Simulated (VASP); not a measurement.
# Bi4C (Pm-3m) in VASP: single point with PBE

Aim: the single point of Bi4C with PBE.

Program: VASP 6.6.1. These are calculated values, not measurements. Logs are shortened: lines on timing, memory, paths and dates and some standing lists are left out, and cuts for length are marked.

## 1. The cell of the first run

It takes space group Pm-3m (No. 221, cubic). The conventional cell has a = 5.429 Å, b = 5.429 Å, c = 5.429 Å, α = 90.00°, β = 90.00°, γ = 90.00°. Bi (site symmetry 4/mmm) has 2 Bi at 2.71 Å within 3.6 Å. Bi (site symmetry m-3m) has 6 Bi at 2.71 Å within 3.6 Å. Within 5.0 Å of C (site symmetry m-3m) lie 20 Bi at 3.84 to 4.70 Å.

The cell was generated, and may not be a known phase.

## 2. Single point, PBE

The input, INCAR:

```
SYSTEM = Bi4C
PREC = Accurate
ENCUT = 520
EDIFF = 1E-6
ISMEAR = 0
SIGMA = 0.1
LREAL = .FALSE.
LASPH = .TRUE.
NELM = 60
ALGO = Normal
ISIF = 2
LWAVE = .FALSE.
LCHARG = .FALSE.
GGA = PE
NBANDS = 40
```

The input, KPOINTS:

```
Automatic mesh
0
G
  4 4 4
  0 0 0
```

The input, POSCAR:

```
Bi4C
1.0
    5.4289253000      0.0000000000      0.0000000000
    0.0000000000      5.4289253000      0.0000000000
    0.0000000000      0.0000000000      5.4289253000
Bi C
4 1
Direct
    0.5000000000      0.0000000000      0.0000000000
    0.0000000000      0.5000000000      0.0000000000
    0.0000000000      0.0000000000      0.5000000000
    0.0000000000      0.0000000000      0.0000000000
    0.5000000000      0.5000000000      0.5000000000
```

Potentials or basis: VASP PAW PBE potentials, release 64 (Bi_d, C).

Launch:

```bash
> cat potpaw_PBE.64/Bi_d/POTCAR potpaw_PBE.64/C/POTCAR > POTCAR
> mpirun -np 1 vasp_std > vasp.out
```

OUTCAR:

```text
SYSTEM = Bi4C
   PREC = Accurate
   ENCUT = 520
   EDIFF = 1E-6
   ISMEAR = 0
   LREAL = .FALSE.
   LASPH = .TRUE.
   NELM = 60
   ISIF = 2
   GGA = PE

 ion  position               nearest neighbor table
   1  0.500  0.000  0.000-   4 2.71   4 2.71   2 3.84   3 3.84   2 3.84   2 3.84   3 3.84   3 3.84
                             3 3.84   2 3.84
   2  0.000  0.500  0.000-   4 2.71   4 2.71   1 3.84   3 3.84   1 3.84   3 3.84   3 3.84   3 3.84
                             1 3.84   1 3.84
   3  0.000  0.000  0.500-   4 2.71   4 2.71   1 3.84   1 3.84   2 3.84   2 3.84   2 3.84   2 3.84
                             1 3.84   1 3.84
   4  0.000  0.000  0.000-   1 2.71   2 2.71   3 2.71   3 2.71   2 2.71   1 2.71
   5  0.500  0.500  0.500-

  LATTYP: Found a simple cubic cell.
 ALAT       =     5.4289253000

  Lattice vectors:

 A1 = (   5.4289253000,   0.0000000000,   0.0000000000)
 A2 = (   0.0000000000,   5.4289253000,   0.0000000000)
 A3 = (   0.0000000000,   0.0000000000,   5.4289253000)

Analysis of symmetry for initial positions (statically):
=====================================================================
 Subroutine PRICEL returns:
 Original cell was already a primitive cell.

 Routine SETGRP: Setting up the symmetry group for a
 simple cubic supercell.

 Subroutine GETGRP returns: Found 48 space group operations
 (whereof 48 operations were pure point group operations)
 out of a pool of 48 trial point group operations.

The static configuration has the point symmetry O_h .

Analysis of symmetry for dynamics (positions and initial velocities):
=====================================================================
 Subroutine PRICEL returns:
 Original cell was already a primitive cell.

 Routine SETGRP: Setting up the symmetry group for a
 simple cubic supercell.

 Subroutine GETGRP returns: Found 48 space group operations
 (whereof 48 operations were pure point group operations)
 out of a pool of 48 trial point group operations.

The dynamic configuration has the point symmetry O_h .

 Subroutine INISYM returns: Found 48 space group operations
 (whereof 48 operations are pure point group operations),
 and found     1 'primitive' translations

----------------------------------------------------------------------------------------

                                     Primitive cell

  volume of cell :     160.0080

  direct lattice vectors                    reciprocal lattice vectors
     5.428925300  0.000000000  0.000000000     0.184198519  0.000000000  0.000000000
     0.000000000  5.428925300  0.000000000     0.000000000  0.184198519  0.000000000
     0.000000000  0.000000000  5.428925300     0.000000000  0.000000000  0.184198519

  length of vectors
     5.428925300  5.428925300  5.428925300     0.184198519  0.184198519  0.184198519

  position of ions in fractional coordinates (direct lattice)
     0.500000000  0.000000000  0.000000000
     0.000000000  0.500000000  0.000000000
     0.000000000  0.000000000  0.500000000
     0.000000000  0.000000000  0.000000000
     0.500000000  0.500000000  0.500000000

  ion indices of the primitive-cell ions
   primitive index   ion index
                 1           1
                 2           2
                 3           3
                 4           4
                 5           5

----------------------------------------------------------------------------------------

 KPOINTS: Automatic mesh

Automatic generation of k-mesh.
 Grid dimensions read from file:
 generate k-points for:    4    4    4

 Generating k-lattice:

  Cartesian coordinates                     Fractional coordinates (reciprocal lattice)
     0.046049630  0.000000000  0.000000000     0.250000000  0.000000000  0.000000000
     0.000000000  0.046049630  0.000000000     0.000000000  0.250000000  0.000000000
     0.000000000  0.000000000  0.046049630     0.000000000  0.000000000  0.250000000

  Length of vectors
     0.046049630  0.046049630  0.046049630

  Shift w.r.t. Gamma in fractional coordinates (k-lattice)
     0.000000000  0.000000000  0.000000000

 Subroutine IBZKPT returns following result:
 ===========================================

 Found     10 irreducible k-points:

 Following reciprocal coordinates:
            Coordinates               Weight
  0.000000  0.000000  0.000000      1.000000
  0.250000  0.000000  0.000000      6.000000
  0.500000  0.000000  0.000000      3.000000
  0.250000  0.250000  0.000000     12.000000
  0.500000  0.250000  0.000000     12.000000
  0.500000  0.500000  0.000000      3.000000
  0.250000  0.250000  0.250000      8.000000
  0.500000  0.250000  0.250000     12.000000
  0.500000  0.500000  0.250000      6.000000
  0.500000  0.500000  0.500000      1.000000
   k-points           NKPTS =     10   k-points in BZ     NKDIM =     10   number of bands    NBANDS=     40
   number of dos      NEDOS =    301   number of ions     NIONS =      5
   total plane-waves  NPLWV =  64000
   dimension x,y,z NGX =    40 NGY =   40 NGZ =   40
   dimension x,y,z NGXF=    80 NGYF=   80 NGZF=   80
   ions per type =               4   1
   NGX,Y,Z   is equivalent  to a cutoff of  12.25, 12.25, 12.25 a.u.
   NGXF,Y,Z  is equivalent  to a cutoff of  24.50, 24.50, 24.50 a.u.
 SYSTEM =  Bi4C
   PREC   = accura    normal or accurate (medium, high low for compatibility)
   ISTART =      0    job   : 0-new  1-cont  2-samecut
   ICHARG =      2    charge: 1-file 2-atom 10-const
   ISPIN  =      1    spin polarized calculation?
   LNONCOLLINEAR =      F non collinear calculations
   LSORBIT =      F    spin-orbit coupling
   LASPH  =      T    aspherical Exc in radial PAW
   ENCUT  =  520.0 eV  38.22 Ry    6.18 a.u.  10.09 10.09 10.09*2*pi/ulx,y,z
   NELM   =     60;   NELMIN=  2; NELMDL= -5     # of ELM steps
   EDIFF  = 0.1E-05   stopping-criterion for ELM
   LREAL  =      F    real-space projection
   EDIFFG = 0.1E-04   stopping-criterion for IOM
   NSW    =      0    number of steps for IOM
   IBRION =     -1    ionic relax: 0-MD 1-quasi-New 2-CG
   NFREE  =      0    steps in history (QN), initial steepest desc. (CG)
   ISIF   =      2    stress and relaxation
   ISYM   =      2    0-nonsym 1-usesym 2-fastsym
   POTIM  = 0.5000    time-step for ionic-motion
   TEBEG  =    0.0;   TEEND  =   0.0 temperature during run
   PSTRESS=    0.0 pullay stress
   NELECT =      64.0000    total number of electrons
   NUPDOWN=      -1.0000    fix difference up-down
   EMIN   =  10.00;   EMAX   =-10.00  energy-range for DOS
   EFERMI =   0.00;   METHOD = LEGACY
   ISMEAR =     0;   SIGMA  =   0.10  broadening in eV -4-tet -1-fermi 0-gaus
   EFERMI_NEDOS =   21; number of points for ismear=-14 and -15
   IALGO  =     38    algorithm
   IMIX   =      4    mixing-type and parameters
     AMIX     =   0.40;   BMIX     =  1.00
     AMIX_MAG =   1.60;   BMIX_MAG =  1.00
  volume/ion in A,a.u.               =      32.00       215.96
  Fermi-wavevector in a.u.,A,eV,Ry     =   1.206205  2.279396 19.795516  1.454929
  Thomas-Fermi vector in A             =   2.341879
   LORBIT       =      0    0 simple, 1 ext, 2 COOP (PROOUT), +10 PAW based schemes
   GGA     = PE    functional components
   LHFCALC =     F    Hartree Fock is set to
   AEXX    =    0.0000 exact exchange contribution
   IVDW    =     0    specifies the selected vdW correction
   LEPSILON=     F    determine dielectric tensor
   LRPA    =     F    only Hartree local field effects (RPA)
 non-spin polarized calculation
 Gauss-broadening in eV      SIGMA  =   0.10
  energy-cutoff  :      520.00
  volume of cell :      160.01
 maximum number of plane-waves:      4337
   NGX = 21   NGY = 21   NGZ = 21

 number of electron      63.9999981 magnetization

 Free energy of the ion-electron system (eV)
  ---------------------------------------------------
  ext. energy  EPLUGINS =         0.00000000
  ---------------------------------------------------
  free energy    TOTEN  =       -11.56792838 eV

  energy without entropy =      -11.54028893  energy(sigma->0) =      -11.55410865

 E-fermi :   5.6243     XC(G=0):  -9.2935

 val. band max:        5.6097669401   @ k =   0.5000   0.2500   0.2500
 cond. band min:       5.6399892432   @ k =   0.0000   0.0000   0.0000
 fundamental gap:      0.0302223031
 Fermi energy:         5.6242996858

 k-point     1 :       0.0000    0.0000    0.0000
  band No.  band energies     occupation
      1     -19.3044      2.00000
      2     -19.3044      2.00000
      3     -18.7870      2.00000
      4     -18.7870      2.00000
      5     -18.7870      2.00000
      6     -18.0868      2.00000
[... 32 lines left out ...]
     39      10.0870      0.00000
     40      10.0870      0.00000

 k-point     2 :       0.2500    0.0000    0.0000
  band No.  band energies     occupation
      1     -19.3042      2.00000
      2     -19.1891      2.00000
      3     -18.7867      2.00000
      4     -18.7596      2.00000
      5     -18.7596      2.00000
      6     -18.0491      2.00000
[... 32 lines left out ...]
     39      11.0542      0.00000
     40      11.1142      0.00000

 k-point     3 :       0.5000    0.0000    0.0000
  band No.  band energies     occupation
      1     -19.3039      2.00000
      2     -19.0577      2.00000
      3     -18.7863      2.00000
      4     -18.7305      2.00000
      5     -18.7305      2.00000
      6     -17.9245      2.00000
[... 32 lines left out ...]
     39      10.4464      0.00000
     40      11.6300      0.00000

 k-point     4 :       0.2500    0.2500    0.0000
  band No.  band energies     occupation
      1     -19.2497      2.00000
      2     -19.1189      2.00000
      3     -18.7594      2.00000
      4     -18.7591      2.00000
      5     -18.7317      2.00000
      6     -18.0243      2.00000
[... 32 lines left out ...]
     39      11.0819      0.00000
     40      11.2952      0.00000

 k-point     5 :       0.5000    0.2500    0.0000
  band No.  band energies     occupation
      1     -19.2348      2.00000
      2     -18.9867      2.00000
      3     -18.7589      2.00000
      4     -18.7301      2.00000
      5     -18.7018      2.00000
      6     -17.9258      2.00000
[... 32 lines left out ...]
     39      11.0390      0.00000
     40      11.7439      0.00000

 k-point     6 :       0.5000    0.5000    0.0000
  band No.  band energies     occupation
      1     -19.1954      2.00000
      2     -18.8484      2.00000
      3     -18.7298      2.00000
      4     -18.7298      2.00000
      5     -18.6711      2.00000
      6     -17.9278      2.00000
[... 32 lines left out ...]
     39       7.8372      0.00000
     40      12.3936      0.00000

 k-point     7 :       0.2500    0.2500    0.2500
  band No.  band energies     occupation
      1     -19.1187      2.00000
      2     -19.1187      2.00000
      3     -18.7317      2.00000
      4     -18.7312      2.00000
      5     -18.7312      2.00000
      6     -18.0074      2.00000
[... 32 lines left out ...]
     39      10.9924      0.00000
     40      10.9924      0.00000

 k-point     8 :       0.5000    0.2500    0.2500
  band No.  band energies     occupation
      1     -19.1184      2.00000
      2     -18.9597      2.00000
      3     -18.7310      2.00000
      4     -18.7017      2.00000
      5     -18.7013      2.00000
      6     -17.9272      2.00000
[... 32 lines left out ...]
     39      10.9421      0.00000
     40      11.0380      0.00000

 k-point     9 :       0.5000    0.5000    0.2500
  band No.  band energies     occupation
      1     -19.0459      2.00000
      2     -18.8480      2.00000
      3     -18.7011      2.00000
      4     -18.7011      2.00000
      5     -18.6707      2.00000
      6     -17.9292      2.00000
[... 32 lines left out ...]
     39       7.8696      0.00000
     40      11.0464      0.00000

 k-point    10 :       0.5000    0.5000    0.5000
  band No.  band energies     occupation
      1     -18.8476      2.00000
      2     -18.8476      2.00000
      3     -18.6703      2.00000
      4     -18.6703      2.00000
      5     -18.6703      2.00000
      6     -17.9313      2.00000
[... 32 lines left out ...]
     39       7.9026      0.00000
     40       7.9026      0.00000

------------------------ aborting loop because EDIFF is reached ----------------------------------------

  FORCE on cell =-STRESS in cart. coord.  units (eV):
  Direction    XX          YY          ZZ          XY          YZ          ZX
  --------------------------------------------------------------------------------------
  -------------------------------------------------------------------------------------
  Total       13.1515415     13.1515415     13.1515415     -0.0000000     -0.0000000     -0.0000000
  in kB      131.6878308    131.6878308    131.6878308     -0.0000000     -0.0000000     -0.0000000
  external PRESSURE =     131.6878308 kB  Pullay stress =       0.0000000 kB

 VOLUME and BASIS-vectors are now :
 -----------------------------------------------------------------------------
  energy-cutoff  :      520.00
  volume of cell :      160.01
      direct lattice vectors                 reciprocal lattice vectors
     5.428925300  0.000000000  0.000000000     0.184198519  0.000000000  0.000000000
     0.000000000  5.428925300  0.000000000     0.000000000  0.184198519  0.000000000
     0.000000000  0.000000000  5.428925300     0.000000000  0.000000000  0.184198519

 POSITION                                       TOTAL-FORCE (eV/Angst)
 -----------------------------------------------------------------------------------
      2.71446      0.00000      0.00000         0.000000      0.000000      0.000000
      0.00000      2.71446      0.00000         0.000000      0.000000      0.000000
      0.00000      0.00000      2.71446         0.000000      0.000000      0.000000
      0.00000      0.00000      0.00000         0.000000      0.000000      0.000000
      2.71446      2.71446      2.71446         0.000000      0.000000      0.000000
 -----------------------------------------------------------------------------------
    total drift:                               -0.000000      0.000000     -0.000000

  FREE ENERGIE OF THE ION-ELECTRON SYSTEM (eV)
  ---------------------------------------------------
  free  energy   TOTEN  =       -11.5679283827 eV

  energy  without entropy=      -11.5402889258  energy(sigma->0) =      -11.55410865
```

Wall time 32 s (1 thread of Intel Xeon 8481C, shared host); peak memory 0.26 GiB.

What came out:

```
Free energy            : -11.5679 eV
Pressure               : 13.2 GPa
Band gap on the k mesh : zero (bands 32 and 33 overlap by 0.93 eV)
```

Caveat: the cell stands under pressure; spin-orbit coupling is left out, which moves the levels of the heavy elements.

The gap in the log of VASP goes by the Fermi energy; the results here count the filled bands.